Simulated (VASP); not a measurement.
# La2TeN2 (I4/mmm) in VASP: single point with PBE

Aim: the single point of La2TeN2 with PBE.

Program: VASP 6.6.1. These are calculated values, not measurements. Logs are shortened: lines on timing, memory, paths and dates and some standing lists are left out, and cuts for length are marked.

**1. The cell of the first run**

The structure is tetragonal, space group I4/mmm (No. 139). The conventional cell has a = 4.135 Å, b = 4.135 Å, c = 13.151 Å, α = 90.00°, β = 90.00°, γ = 90.00°. Within 3.2 Å of La (site symmetry 4mm) lie 4 N at 2.42 Å. N (site symmetry -4m2) has 4 La at 2.42 Å and 4 N at 2.92 Å within 3.2 Å. Within 4.7 Å of Te (site symmetry 4/mmm) lie 10 La at 3.56 to 4.55 Å and 8 N at 3.88 Å and 4 Te at 4.14 Å.

**2. Single point, PBE**

INCAR

```
ALGO     = Normal         # electronic algorithm
EDIFF    = 1E-6           # SCF threshold, eV
ENCUT    = 600            # plane-wave cutoff, eV
GGA      = PE             # functional
GGA_COMPAT= False        
ISIF     = 2              # what is computed and relaxed
ISMEAR   = -1             # smearing method
LASPH    = True           # aspherical terms in the spheres
LCHARG   = True           # write CHGCAR
LELF     = True           # ELF
LMAXMIX  = 6              # l up to which the mixer works
LREAL    = False          # projectors in reciprocal space
LVHAR    = True         
LWAVE    = False          # write WAVECAR
NBANDS   = 27             # bands
NELM     = 200            # most SCF steps
PREC     = Accurate       # precision mode
SIGMA    = 0.1            # smearing width, eV
```

KPOINTS

```
k-points
0
Gamma
  9 9 9
```

POSCAR

```
La2TeN2
1.0
    0.0000000000      4.1353610000      0.0000000000
    4.1353610000      0.0000000000      0.0000000000
    2.0676800000      2.0676800000     -6.5755550000
La N Te
2 2 1
Direct
    0.3460000000      0.3460000000      0.3080000000
    0.6540000000      0.6540000000      0.6920000000
    0.7500000000      0.2500000000      0.5000000000
    0.2500000000      0.7500000000      0.5000000000
    0.0000000000      0.0000000000      0.0000000000
```

Potentials or basis: VASP PAW PBE potentials, release 64 (La, N, Te).

The run is started by

```sh
cat potpaw_PBE.64/La/POTCAR potpaw_PBE.64/N/POTCAR potpaw_PBE.64/Te/POTCAR > POTCAR
mpirun -np 1 vasp_std > vasp.out
```

OUTCAR:

```text
EDIFF = 1E-6
   ENCUT = 600
   GGA = PE
   ISIF = 2
   ISMEAR = -1
   LASPH = True
   LREAL = False
   NELM = 200
   PREC = Accurate

 ion  position               nearest neighbor table
   1  0.346  0.346  0.308-   3 2.42   4 2.42   4 2.42   3 2.42   5 3.56   5 3.56   5 3.56   5 3.56

   2  0.654  0.654  0.692-   3 2.42   4 2.42   4 2.42   3 2.42   5 3.56   5 3.56   5 3.56   5 3.56

   3  0.750  0.250  0.500-   1 2.42   2 2.42   1 2.42   2 2.42
   4  0.250  0.750  0.500-   1 2.42   2 2.42   1 2.42   2 2.42
   5  0.000  0.000  0.000-   1 3.56   2 3.56   2 3.56   2 3.56   1 3.56   1 3.56   2 3.56   1 3.56

  LATTYP: Found a body centered tetragonal cell.
 ALAT       =     4.1353610000
 C/A-ratio  =     3.1801600876

  Lattice vectors:

 A1 = (  -2.0676800000,   2.0676810000,   6.5755550000)
 A2 = (   2.0676810000,  -2.0676800000,   6.5755550000)
 A3 = (   2.0676800000,   2.0676800000,  -6.5755550000)

Analysis of symmetry for initial positions (statically):
=====================================================================
 Subroutine PRICEL returns:
 Original cell was already a primitive cell.

 Routine SETGRP: Setting up the symmetry group for a
 body centered tetragonal supercell.

 Subroutine GETGRP returns: Found 16 space group operations
 (whereof 16 operations were pure point group operations)
 out of a pool of 16 trial point group operations.

The static configuration has the point symmetry D_4h.

Analysis of symmetry for dynamics (positions and initial velocities):
=====================================================================
 Subroutine PRICEL returns:
 Original cell was already a primitive cell.

 Routine SETGRP: Setting up the symmetry group for a
 body centered tetragonal supercell.

 Subroutine GETGRP returns: Found 16 space group operations
 (whereof 16 operations were pure point group operations)
 out of a pool of 16 trial point group operations.

The dynamic configuration has the point symmetry D_4h.

 Subroutine INISYM returns: Found 16 space group operations
 (whereof 16 operations are pure point group operations),
 and found     1 'primitive' translations

----------------------------------------------------------------------------------------

                                     Primitive cell

  volume of cell :     112.4500

[... 87 lines left out ...]
   ICHARG =      2    charge: 1-file 2-atom 10-const
   ISPIN  =      1    spin polarized calculation?
   LNONCOLLINEAR =      F non collinear calculations
   LSORBIT =      F    spin-orbit coupling
   LASPH  =      T    aspherical Exc in radial PAW
   ENCUT  =  600.0 eV  44.10 Ry    6.64 a.u.   8.26  8.26 14.37*2*pi/ulx,y,z
   NELM   =    200;   NELMIN=  2; NELMDL= -5     # of ELM steps
   EDIFF  = 0.1E-05   stopping-criterion for ELM
   LREAL  =      F    real-space projection
   EDIFFG = 0.1E-04   stopping-criterion for IOM
   NSW    =      0    number of steps for IOM
   IBRION =     -1    ionic relax: 0-MD 1-quasi-New 2-CG
   NFREE  =      0    steps in history (QN), initial steepest desc. (CG)
   ISIF   =      2    stress and relaxation
   ISYM   =      2    0-nonsym 1-usesym 2-fastsym
   POTIM  = 0.5000    time-step for ionic-motion
   TEBEG  =    0.0;   TEEND  =   0.0 temperature during run
   PSTRESS=    0.0 pullay stress
   NELECT =      38.0000    total number of electrons
   NUPDOWN=      -1.0000    fix difference up-down
   EMIN   =  10.00;   EMAX   =-10.00  energy-range for DOS
   EFERMI =   0.00;   METHOD = LEGACY
   ISMEAR =    -1;   SIGMA  =   0.10  broadening in eV -4-tet -1-fermi 0-gaus
   EFERMI_NEDOS =   21; number of points for ismear=-14 and -15
   IALGO  =     38    algorithm
   IMIX   =      4    mixing-type and parameters
     AMIX     =   0.40;   BMIX     =  1.00
     AMIX_MAG =   1.60;   BMIX_MAG =  1.00
  volume/ion in A,a.u.               =      22.49       151.77
  Fermi-wavevector in a.u.,A,eV,Ry     =   1.140293  2.154840 17.691207  1.300267
  Thomas-Fermi vector in A             =   2.276995
   LORBIT       =      0    0 simple, 1 ext, 2 COOP (PROOUT), +10 PAW based schemes
   GGA     = PE    functional components
   LHFCALC =     F    Hartree Fock is set to
   AEXX    =    0.0000 exact exchange contribution
   IVDW    =     0    specifies the selected vdW correction
   LEPSILON=     F    determine dielectric tensor
   LRPA    =     F    only Hartree local field effects (RPA)
 non-spin polarized calculation
  energy-cutoff  :      600.00
  volume of cell :      112.45
 maximum number of plane-waves:      3781
 NGX is ok and might be reduce to    36

 number of electron      38.0000001 magnetization

 Free energy of the ion-electron system (eV)
  ---------------------------------------------------
  ext. energy  EPLUGINS =         0.00000000
  ---------------------------------------------------
  free energy    TOTEN  =       -34.67650354 eV

  energy without entropy =      -34.51560199  energy(sigma->0) =      -34.59605277

 E-fermi :   6.3296     XC(G=0):  -9.9784

 val. band max:        6.3261900452   @ k =  -0.3333   0.0000   0.1111
 cond. band min:       6.3341413309   @ k =   0.4444   0.2222   0.1111
 fundamental gap:      0.0079512857
 Fermi energy:         6.3296173580

 k-point     1 :       0.0000    0.0000    0.0000
  band No.  band energies     occupation
      1     -24.3513      2.00000
      2     -24.1924      2.00000
      3      -9.5703      2.00000
      4      -8.2141      2.00000
      5      -8.2141      2.00000
      6      -7.8668      2.00000
[... 709 lines left out ...]
     26      10.6416      0.00000
     27      10.6680      0.00000

 [... further k-points ...]
[... 5 lines left out ...]
  --------------------------------------------------------------------------------------
  -------------------------------------------------------------------------------------
  Total       -0.3292901     -0.3292901      1.1730144      0.0000000      0.0000001      0.0000001
  in kB       -4.6916980     -4.6916980     16.7130099      0.0000000      0.0000013      0.0000013
  external PRESSURE =       2.4432046 kB  Pullay stress =       0.0000000 kB

 VOLUME and BASIS-vectors are now :
 -----------------------------------------------------------------------------
  energy-cutoff  :      600.00
  volume of cell :      112.45
      direct lattice vectors                 reciprocal lattice vectors
     0.000000000  4.135361000  0.000000000     0.000000000  0.241816857  0.076039190
     4.135361000  0.000000000  0.000000000     0.241816857  0.000000000  0.076039190
     2.067680000  2.067680000 -6.575555000     0.000000000  0.000000000 -0.152078418

 POSITION                                       TOTAL-FORCE (eV/Angst)
 -----------------------------------------------------------------------------------
      2.06768      2.06768     -2.02527        -0.000000     -0.000000     -0.753734
      4.13536      4.13536     -4.55028         0.000000      0.000000      0.753734
      2.06768      4.13536     -3.28778        -0.000000     -0.000000     -0.000000
      4.13536      2.06768     -3.28778         0.000000      0.000000      0.000000
      0.00000      0.00000      0.00000        -0.000000     -0.000000     -0.000000
 -----------------------------------------------------------------------------------
    total drift:                                0.000000      0.000000     -0.000000

  FREE ENERGIE OF THE ION-ELECTRON SYSTEM (eV)
  ---------------------------------------------------
  free  energy   TOTEN  =       -34.6765035440 eV

  energy  without entropy=      -34.5156019867  energy(sigma->0) =      -34.59605277
```

Run time: 7.5 min. Hardware: 1 thread of Intel Xeon 8481C, shared host; peak memory 0.49 GiB.

What came out:

```
Free energy            : -34.6765 eV
Pressure               : 0.2 GPa
Largest force          : 0.754 eV/Å
Band gap on the k mesh : zero (bands 19 and 20 overlap by 0.79 eV)
```

Forces on the atoms (eV/Å):
```
La   0.000  0.000 -0.754
La   0.000  0.000  0.754
N    0.000  0.000  0.000
N    0.000  0.000  0.000
Te   0.000  0.000  0.000
```

Stress tensor (GPa, compression positive):
```
-0.47  0.00  0.00
 0.00 -0.47  0.00
 0.00  0.00  1.67
```

Caveat: spin-orbit coupling is left out, which moves the levels of the heavy elements.
